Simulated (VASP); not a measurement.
## Zn2CdS3: relaxation of cell and atoms with PBE

Crystal: Zn2CdS3.

```xyz
6
Lattice="-1.9722 1.9722 8.4779 1.9722 -1.9722 8.4779 1.9722 1.9722 -8.4779" Properties=species:S:1:pos:R:3 pbc="T T T"
Zn    0.0000    0.0000   11.3946
Zn    0.0000    0.0000    5.5612
Cd    0.0000    0.0000    0.0000
S     0.0000    1.9722    1.6043
S     1.9722    0.0000    4.2390
S     0.0000    1.9722    6.8736
```

```
Program                : VASP 6.6.1
Task                   : relaxation of cell and atoms
Functional             : PBE
Potentials or basis    : VASP PAW PBE potentials, release 64 (Zn, Cd, S)
Cutoff                 : 600 eV
k mesh                 : 10 × 10 × 10
Occupations            : gaussian, width 0.02 eV
Spin                   : no spin polarisation
Dipole correction      : no
Further INCAR settings : ALGO = Normal; EDIFF = 1e-06; IBRION = 2; EDIFFG = -0.01; NSW = 100; ISIF = 3
```

The relaxed volume is 22.05 Å³/atom, the relaxed cell is a = 8.936 Å, b = 8.936 Å, c = 8.936 Å, α = 154.48°, β = 154.48°, γ = 36.40° and the space group after relaxing (to 0.1 Å) is I-4m2 (No. 119). The energy gained by relaxing is 0.0 meV/atom. The ionic steps are 5. The pressure after relaxing is 0.0 GPa and the largest force after relaxing is 0.008 eV/Å. The band gap on the k mesh is 1.53 eV.

Forces in eV/Å, atoms in the order of the input:
```
Zn   0.000  0.000  0.005
Zn   0.000  0.000 -0.005
Cd   0.000  0.000  0.000
S    0.000  0.000  0.008
S    0.000  0.000  0.000
S    0.000  0.000 -0.008
```

The path:
| step | energy change (eV) | largest force (eV/Å) | pressure (GPa) | volume (Å³) |
| --- | --- | --- | --- | --- |
| 1 | 0.0000 | 0.0226 | 0.20 | 131.90 |
| 2 | -0.0002 | 0.0091 | -0.07 | 132.44 |
| 3 | -0.0003 | 0.0126 | -0.02 | 132.30 |
| 4 | -0.0003 | 0.0130 | 0.01 | 132.29 |
| 5 | -0.0003 | 0.0082 | 0.00 | 132.29 |

Final structure:
```
Zn Cd S
1.0
    -1.97375    1.97375    8.48925
     1.97375   -1.97375    8.48925
     1.97375    1.97375   -8.48925
Zn Cd S
2 1 3
Cartesian
  0.0000 0.0000 11.4102
  0.0000 0.0000 5.5683
  1.9738 1.9738 -8.4893
  0.0000 1.9738 1.6078
  1.9738 0.0000 4.2446
  0.0000 1.9738 6.8815
```

Levels at points of the mesh, in eV from the valence-band top:
```csv
k point,band 23,band 24,band 25,band 26,band 27,band 28,band 29,band 30,band 31,band 32
"(0.00, 0.00, 0.00)",-1.39,-1.39,-0.11,0.00,0.00,1.53,3.86,4.02,4.21,4.63
"(0.50, 0.00, 0.00)",-1.70,-0.98,-0.97,-0.81,-0.52,3.04,4.04,4.09,6.01,6.66
"(0.50, 0.50, 0.00)",-2.37,-2.33,-2.28,-2.00,-1.99,3.48,4.04,4.68,4.89,5.09
"(0.50, 0.50, 0.50)",-1.58,-0.74,-0.74,-0.44,-0.44,3.10,3.20,3.68,4.06,5.39
```

Wall time 22 min on 4 MPI ranks on Oxide Virtual Turin-like Processor (shared host), peak memory 1.2 GiB a rank.

A k mesh can miss the band edges.
